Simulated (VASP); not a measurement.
Here is a VASP 6.6.1 calculation.

INCAR

```
  PREC = Accurate
  ENCUT = 600
  EDIFF = 1E-6
  ISMEAR = -1
  SIGMA = 0.1
  LREAL = F
  LASPH = T
  NELM = 120
  ALGO = Normal
  ISIF = 2
  LWAVE = F
  LCHARG = T
  GGA = PE
  LELF = T
  LVHAR = T
  NBANDS = 34
  GGA_COMPAT = F
```

The input KPOINTS:

```
Automatic mesh
0
Gamma
  6 6 6
```

Contents of POSCAR:

```
Ba3BiO
1.0
    5.4458630000      0.0000000000      0.0000000000
    0.0000000000      5.4458630000      0.0000000000
    0.0000000000      0.0000000000      5.4458630000
Bi Ba O
1 3 1
Direct
    0.5000000000      0.5000000000      0.5000000000
    0.5000000000      0.0000000000      0.0000000000
    0.0000000000      0.5000000000      0.0000000000
    0.0000000000      0.0000000000      0.5000000000
    0.0000000000      0.0000000000      0.0000000000
```

Potentials or basis: VASP PAW PBE potentials, release 64 (Bi_d, Ba_sv, O).

Command:

```console
$ cat potpaw_PBE.64/Bi_d/POTCAR potpaw_PBE.64/Ba_sv/POTCAR potpaw_PBE.64/O/POTCAR > POTCAR
$ mpirun -np 1 vasp_std > vasp.out
```

(1) What does it give for the band gap on the k mesh?

(2) Predict the pressure.

Results:

(1) zero (an odd number of electrons rules out a gap without spin polarisation).

(2) 1.5 GPa.

Caveat: spin-orbit coupling is left out, which moves the levels of the heavy elements.

Run time: the PBE single point behind this (5 atoms in its input) needed 2.8 min (wall time) on one MPI rank of Intel Xeon 8481C. The host was shared, so the time is rough.
